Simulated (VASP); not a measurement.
HfS2: single point with PBE+D3(BJ)

The system is HfS2, a slab with vacuum.

```
CELL_PARAMETERS angstrom
3.76300 0.00000 0.00000
-1.88150 3.25885 0.00000
0.00000 0.00000 32.00000
ATOMIC_POSITIONS crystal
Hf 0.00000 0.00000 0.50000
S 0.33333 0.66667 0.54194
S 0.66667 0.33333 0.45806
```

* Program: VASP 6.6.1
* Task: single point
* Functional: PBE
* Dispersion: D3(BJ)
* Potentials or basis: VASP PAW PBE potentials, release 64 (Hf_pv, S)
* Cutoff: 400 eV
* k mesh: 9 × 9 × 1
* Occupations: gaussian, width 0.02 eV
* Spin: no spin polarisation
* Dipole correction: yes
* Further INCAR settings: ALGO = Normal; EDIFF = 1e-06; NBANDS = 18; NELMDL = -8

```json
{"Largest force": "0.431 eV/Å", "Band gap on the k mesh": "1.80 eV (least direct gap 2.12 eV)", "Dispersion energy per atom": "-0.214 eV", "Ionisation potential of the upper face": "6.61 eV"}
```

Forces in eV/Å, atoms in the order of the input:
```
Hf   0.000  0.000  0.000
S    0.000  0.000  0.431
S    0.000  0.000 -0.431
```

Levels at points of the mesh, in eV from the valence-band top:
| k point | band 8 | band 9 | band 10 | band 11 | band 12 | band 13 | band 14 | band 15 |
| --- | --- | --- | --- | --- | --- | --- | --- | --- |
| (0.00, 0.00, 0.00) | -2.77 | -0.45 | 0.00 | 0.00 | 2.13 | 2.13 | 3.15 | 5.54 |

It took 3.2 min on 1 thread of Intel Xeon 8481C, with other jobs on the host, peak memory 0.42 GiB.

Caveat: spin-orbit coupling is left out, which moves the levels of the heavy elements.
